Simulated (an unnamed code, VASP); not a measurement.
# Zn3Se4 in VASP and in the unnamed code

```xyz
7
Lattice="0.0000 5.7329 5.7329 5.7329 0.0000 5.7329 2.8664 2.8664 0.0000" Properties=species:S:1:pos:R:3 pbc="T T T"
Se    4.3151    4.2842    4.2991
Se    7.1661    4.2996    7.1658
Se    4.2996    7.1661    7.1430
Se    7.1506    7.1815   10.0319
Zn    0.0359   -0.0359   -0.0116
Zn    0.0000    2.8664    2.9139
Zn    2.8305    2.9023    5.7213
```

Alike in both runs: functional PBE; k mesh 4 × 4 × 4; occupations gaussian, width 0.05 eV; no spin polarisation.

The unnamed code relaxed the structure, and its values are those at the end. VASP's run is a single point on that final structure, the one shown.

```csv
,VASP,unnamed code
version,VASP 6.6.1,unnamed code
potentials or method,"VASP PAW PBE potentials, release 64 (Se, Zn)","scalar-relativistic, plane waves, PAW"
plane-wave cutoff (eV),400,420
valence electrons in the cell,60,100
```

The unnamed code gave:

```
gap on the k mesh at the Fermi level (eV) : none
pressure (GPa)                            : -2.0
rms of the force components (eV/Å)        : 0.008
```

What did VASP give for the same quantities?

gap on the k mesh at the Fermi level (eV): none; pressure (GPa): -2.0; rms of the force components (eV/Å): 0.014.

A gap of «none» marks a metal or a gap that the smearing closes. VASP's potentials hold 60 valence electrons a cell and the unnamed code's 100, so a difference there can come from the potentials and not from the codes. The unnamed code's warnings: stress scf threshold loose.

The k mesh is coarse, so the values compare programs but aren't converged.

Run times:

- unnamed code: 17 s of wall time on 8 threads (processor not recorded), started by `dft run input.yaml --threads 8 --pin off --max-ram 12288MiB --backend cpu --events-out ev --progress --plain --runs-dir out`.

Each run was timed once on a shared host, so it is rough. The unnamed code's time covers its whole relaxation, of 3 steps. The unnamed code was a development build.
